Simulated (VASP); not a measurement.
InP: single point with LDA

InP:

```xyz
2
Lattice="0.0000 2.9140 2.9140 2.9140 0.0000 2.9140 2.9140 2.9140 0.0000" Properties=species:S:1:pos:R:3 pbc="T T T"
In    0.0000    0.0000    0.0000
P     4.3710    4.3710    4.3710
```

```
Program             : VASP 6.6.1
Task                : single point
Functional          : LDA
Potentials or basis : VASP PAW LDA potentials, release 64 (In_d, P)
Cutoff              : 500 eV
k mesh              : 10 × 10 × 10
Occupations         : gaussian, width 0.01 eV
Spin                : no spin polarisation
```

```
Pressure               : 0.0 GPa
Band gap on the k mesh : 0.60 eV
```

Levels at points of the mesh, in eV from the valence-band top:
```tsv
k point	band 6	band 7	band 8	band 9	band 10	band 11	band 12	band 13
(0.00, 0.00, 0.00)	-11.66	0.00	0.00	0.00	0.60	3.96	3.96	3.96
(0.50, 0.00, 0.00)	-9.85	-5.92	-1.02	-1.02	1.37	4.71	4.71	6.93
(0.50, 0.50, 0.00)	-9.16	-5.93	-2.42	-2.42	1.57	2.12	9.10	9.54
```

Wall time 22 s on 1 thread of Intel(R) Xeon(R) Processor (Emerald Rapids) (shared host), peak memory 0.17 GiB.

Caveat: semilocal functionals underestimate gaps, and a narrow one can read as zero; spin-orbit coupling is left out, which moves the levels of the heavy elements.
